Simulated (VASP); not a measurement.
The system is Pm.

```
Pm
1.0
     0.00000    2.56097    2.56097
     2.56097    0.00000    2.56097
     2.56097    2.56097    0.00000
Pm
1
Direct
  0.00000 0.00000 0.00000
```

This isn't the form of Pm at room conditions, which is double hcp.

Base run:

| Quantity | Value |
| --- | --- |
| Program | VASP 6.6.1 |
| Functional | PBE |
| Potentials or basis | VASP PAW PBE potentials, release 64 (Pm) |
| Cutoff | 600 eV |
| k mesh | 6 × 6 × 6 |
| Occupations | gaussian, width 0.05 eV |
| Spin | collinear spin, ferromagnetic start |
| Starting moments | [4.0] μB |
| Hubbard terms | Pm f U = 6.0 eV |

Its results: pressure 3.3 GPa; net moment 5.20 μB per cell; site moments Pm +4.61 μB.

Q: The run is repeated on the same cell with these changes: k mesh from 6 × 6 × 6 to 5 × 5 × 5. What comes out?

A: Pressure 3.2 GPa; net moment 4.91 μB per cell; site moments Pm +4.50 μB.

Caveats: some runs use coarse meshes; the magnetic or orbital state may not be the lowest; the U is typed as a test and isn't derived for this compound; the cell stands under pressure (at least some runs).

Time and hardware: of two timed runs behind this (PBE+U single point), the shorter took 41 s of wall time and the longer 61 s, on one MPI rank of Intel Xeon Platinum 8259CL (Skylake/Cascade Lake). Launch command: `mpirun -np 1 vasp_std > vasp.out`. The hosts were shared with other jobs.
